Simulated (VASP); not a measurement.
Write the native input for VASP 6.6.1 that does the following.

* Task: relaxation of cell and atoms
* Functional: PBE
* Potentials or basis: VASP PAW PBE potentials, release 64 (Pt, S)
* Cutoff: 500 eV
* k mesh: 4 × 4 × 4
* Occupations: gaussian, width 0.1 eV
* Spin: collinear spin
* Starting moments: [0.26, 0.69, 0.21, 0.21] μB
* Dipole correction: no
* Further INCAR settings: ALGO = Normal; EDIFF = 1e-07; IBRION = 2; EDIFFG = -0.04; NSW = 90; ISIF = 3

The structure of PtS3 lies in POSCAR:

```
PtS3
1.0
    0.0000000000      3.5502986989      3.5502986989
    3.5502986989      0.0000000000      3.5502986989
    3.5502986989      3.5502986989      0.0000000000
Pt S
1 3
Direct
    0.0000000000      0.0000000000      0.0000000000
    0.5000000000      0.5000000000      0.5000000000
    0.2500000000      0.2500000000      0.2500000000
    0.7500000000      0.7500000000      0.7500000000
```

The input as run:

INCAR

```
SYSTEM = PtS3
PREC = Accurate
ENCUT = 500
EDIFF = 1E-7
ISMEAR = 0
SIGMA = 0.1
LREAL = .FALSE.
LASPH = .TRUE.
NELM = 200
ALGO = Normal
ISIF = 3
LWAVE = .FALSE.
LCHARG = .FALSE.
ISPIN = 2
MAGMOM = 0.26 0.69 0.21 0.21
LORBIT = 11
LMAXMIX = 4
GGA = PE
IBRION = 2
NSW = 90
EDIFFG = -0.04
GGA_COMPAT = .FALSE.
NELMIN = 4
```

KPOINTS

```
regular mesh
0
G
  4 4 4
  0 0 0
```

Potentials or basis: VASP PAW PBE potentials, release 64 (Pt, S).

The run is started by

```bash
$ cat potpaw_PBE.64/Pt/POTCAR potpaw_PBE.64/S/POTCAR > POTCAR
$ mpirun -np 1 vasp_std > vasp.out
```

It gave:

- Relaxed volume: 15.19 Å³/atom
- Relaxed cell: a = 4.413 Å, b = 4.413 Å, c = 4.413 Å, α = 60.00°, β = 60.00°, γ = 60.00°
- Space group after relaxing (to 0.1 Å): Fm-3m (No. 225)
- Energy gained by relaxing: 562.7 meV/atom
- Ionic steps: 3
- Pressure after relaxing: 0.1 GPa
- Band gap on the k mesh: zero (filled and empty bands overlap)
- Net moment: 0.00 μB per cell
- Valence electrons inside the program's atomic spheres: Pt 8.97; S 3.49, 3.50 (each value once)

Caveat: the k points lie up to 0.44 Å⁻¹ apart in the final cell; the volume moved by over 15 % at a fixed basis, so the end points are rough; spin-orbit coupling is left out, which moves the levels of the heavy elements.

Run time: 80 s on 1 thread of Intel Xeon 8481C (shared host), peak memory 0.29 GiB.
